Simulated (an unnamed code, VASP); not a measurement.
Hg2S: VASP beside the unnamed code

```xyz
3
Lattice="4.6951 0.0000 0.0000 -2.3475 4.0660 0.0000 0.0000 0.0000 3.7430" Properties=species:S:1:pos:R:3 pbc="T T T"
Hg    0.0000    2.7107    1.8715
Hg    2.3475    1.3553    1.8715
S     0.0000    0.0000    0.0000
```

Alike in both runs: functional r2SCAN; k mesh 12 × 12 × 12; occupations gaussian, width 0.1 eV; no spin polarisation.

The unnamed code relaxed the structure, and its values are those at the end. VASP's run is a single point on that final structure, the one shown.

|  | VASP | unnamed code |
| --- | --- | --- |
| version | VASP 6.6.1 | unnamed code |
| potentials or method | VASP PAW PBE potentials, release 64 (Hg, S) | scalar-relativistic, plane waves, PAW |
| plane-wave cutoff (eV) | 520 | 500 |
| valence electrons in the cell | 30 | 46 |

|  | VASP | unnamed code | unnamed code less VASP |
| --- | --- | --- | --- |
| gap on the k mesh at the Fermi level (eV) | none | none | - |
| pressure (GPa) | 0.6 | 0.0 | -0.60 |

VASP's potentials were made for PBE, not for r2SCAN. A gap of «none» marks a metal or a gap that the smearing closes. The functional is the same, so the differences come from potentials, cutoffs and numerics. VASP's potentials hold 30 valence electrons a cell and the unnamed code's 46, so a difference there can come from the potentials and not from the codes.

Spin-orbit coupling is off throughout.

Run times:

- unnamed code: 152 s of wall time on 1 thread of an Arm Neoverse V1, started by `dft run input.yaml --threads 1 --pin off --max-ram 2560MiB --backend cpu --events-out ev --progress --plain --runs-dir out`.

Each run was timed once on a host shared with other jobs, which can slow it. The unnamed code's time covers its whole relaxation, of 4 steps. The unnamed code was a development build.
